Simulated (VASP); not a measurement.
Here is a VASP 6.6.1 calculation.

Contents of INCAR:

```
ALGO     = Normal         # electronic algorithm
EDIFF    = 1E-6           # SCF threshold, eV
ENCUT    = 520            # plane-wave cutoff, eV
GGA      = PE             # functional
ISIF     = 2              # what is computed and relaxed
ISMEAR   = 0              # smearing method
KPAR     = 2            
LASPH    = T              # aspherical terms in the spheres
LCHARG   = F              # write CHGCAR
LDAU     = T              # DFT+U
LDAUJ    = 0 0 0 0      
LDAUL    = -1 2 -1 -1     # shell
LDAUPRINT= 1            
LDAUTYPE = 2            
LDAUU    = 0 4 0 0        # U, eV
LMAXMIX  = 4              # l up to which the mixer works
LREAL    = F              # projectors in reciprocal space
LWAVE    = F              # write WAVECAR
NBANDS   = 34             # bands
NELM     = 150            # most SCF steps
PREC     = Accurate       # precision mode
SIGMA    = 0.15           # smearing width, eV
```

The input KPOINTS:

```
k-points
0
Gamma
  14 14 8
```

File POSCAR:

```
Ba2CuSO2
1.0
    3.8982620898      0.0000000000      0.0000000000
    0.0000000000      3.8982620898      0.0000000000
    0.0000000000      0.0000000000      7.8482316016
Ba Cu S O
2 1 1 2
Direct
    0.5000000000      0.5000000000      0.7519106402
    0.5000000000      0.5000000000      0.2480893598
    0.0000000000      0.0000000000      0.5000000000
    0.0000000000      0.0000000000      0.0000000000
    0.0000000000      0.5000000000      0.5000000000
    0.5000000000      0.0000000000      0.5000000000
```

Potentials or basis: VASP PAW PBE potentials, release 64 (Ba_sv, Cu, S, O).

The run is started by

```sh
$ cat potpaw_PBE.64/Ba_sv/POTCAR potpaw_PBE.64/Cu/POTCAR potpaw_PBE.64/S/POTCAR potpaw_PBE.64/O/POTCAR > POTCAR
$ mpirun -np 2 vasp_std > vasp.out
```

Task: What does it give for the band gap on the k mesh?

Result: Zero (an odd number of electrons rules out a gap without spin polarisation).

Task: What does it give for the largest force?

Result: 0.073 eV/Å.

Task: What does it give for the pressure?

Result: 1.6 GPa.

Forces in eV/Å, atoms in the order of the input:
```
Ba   0.000  0.000  0.073
Ba   0.000  0.000 -0.073
Cu   0.000  0.000  0.000
S    0.000  0.000  0.000
O    0.000  0.000  0.000
O    0.000  0.000  0.000
```

Caveat: the stress differs along the axes, from -4 to 5 GPa; spin-orbit coupling is left out, which moves the levels of the heavy elements; an odd number of electrons without spin polarisation forces a metal; a magnetic or distorted state may lie lower; U without spin polarisation on a metal has little footing.

Timing: the PBE+U single point behind this (6 atoms in its input) took 4.2 min of wall time on 2 MPI ranks of Intel Xeon 6975P-C (Granite Rapids). The host was shared with other jobs.
